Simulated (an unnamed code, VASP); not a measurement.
This is a calculation of GdO for the unnamed code.

File input.yaml:

```yaml
crystal:
  lattice:
    - [0.0, 2.7, 2.7]
    - [2.7, 0.0, 2.7]
    - [2.7, 2.7, 0.0]
  atoms:
    - { symbol: Gd, position: [0.0, 0.0, 0.0] }
    - { symbol: O, position: [0.25, 0.25, 0.25] }
hamiltonian:
  xc: pbe
  pseudopotentials: { kind: paw }
kpoints:
  mp_grid: { grid: [9, 9, 9] }
scf:
  occupations: { method: fermi_dirac, width: 0.05 }
output:
  forces: true
  stress: true
  eigenvalues: true
```

Potentials or basis: unnamed-code PAW.

Run with:

```sh
$ dft run input.yaml --threads 2 --pin off --max-ram 5632MiB --backend cpu --events-out ev --progress --plain --runs-dir out
```

Set up the same calculation for VASP 6.6.1. Potentials there: VASP PAW PBE potentials, release 64 (Gd, O).

As run (the cutoff follows the program's own potentials):

INCAR

```
SYSTEM = GdO
PREC = Accurate
ENCUT = 800
EDIFF = 1E-6
ISMEAR = -1
SIGMA = 0.05
LREAL = .FALSE.
LASPH = .TRUE.
NELM = 300
ALGO = All
ISIF = 2
LWAVE = .FALSE.
LCHARG = .FALSE.
GGA = PE
NBANDS = 19
GGA_COMPAT = .FALSE.
LMAXMIX = 6
ISEARCH = 1
KPAR = 4
```

Contents of KPOINTS:

```
Automatic mesh
0
G
  9 9 9
  0 0 0
```

Contents of POSCAR:

```
GdO
1.0
    0.0000000000      2.7000000000      2.7000000000
    2.7000000000      0.0000000000      2.7000000000
    2.7000000000      2.7000000000      0.0000000000
Gd O
1 1
Direct
    0.0000000000      0.0000000000      0.0000000000
    0.2500000000      0.2500000000      0.2500000000
```

Potentials or basis: VASP PAW PBE potentials, release 64 (Gd, O).

The run is started by

```bash
$ cat potpaw_PBE.64/Gd/POTCAR potpaw_PBE.64/O/POTCAR > POTCAR
$ mpirun -np 4 vasp_std > vasp.out
```

Both were run:

|  | VASP | unnamed code | unnamed code less VASP |
| --- | --- | --- | --- |
| gap on the k mesh at the Fermi level (eV) | none | none | - |
| pressure (GPa) | -4.4 | -4.5 | -0.12 |

A gap of «none» marks a metal or a gap that the smearing closes. With one functional, cell and mesh, what is left measures potentials, basis and numerics.

Neither program's run includes spin-orbit coupling.

How long it took:

|  | unnamed code | VASP |
| --- | --- | --- |
| wall time | 2.2 s | not given |
| run on | 2 threads | 4 cores (one MPI rank each) |
| processor | Arm Neoverse V1 | AMD EPYC 9R45 (Zen 5) |
| launch command | `dft run input.yaml --threads 2 --pin off --max-ram 5632MiB --backend cpu --events-out ev --progress --plain --runs-dir out` | `mpirun -np 4 vasp_std > vasp.out` |

Each run was timed once on a host shared with other jobs, which can slow it. A run may also have computed things that aren't shown. The unnamed code was a development build.
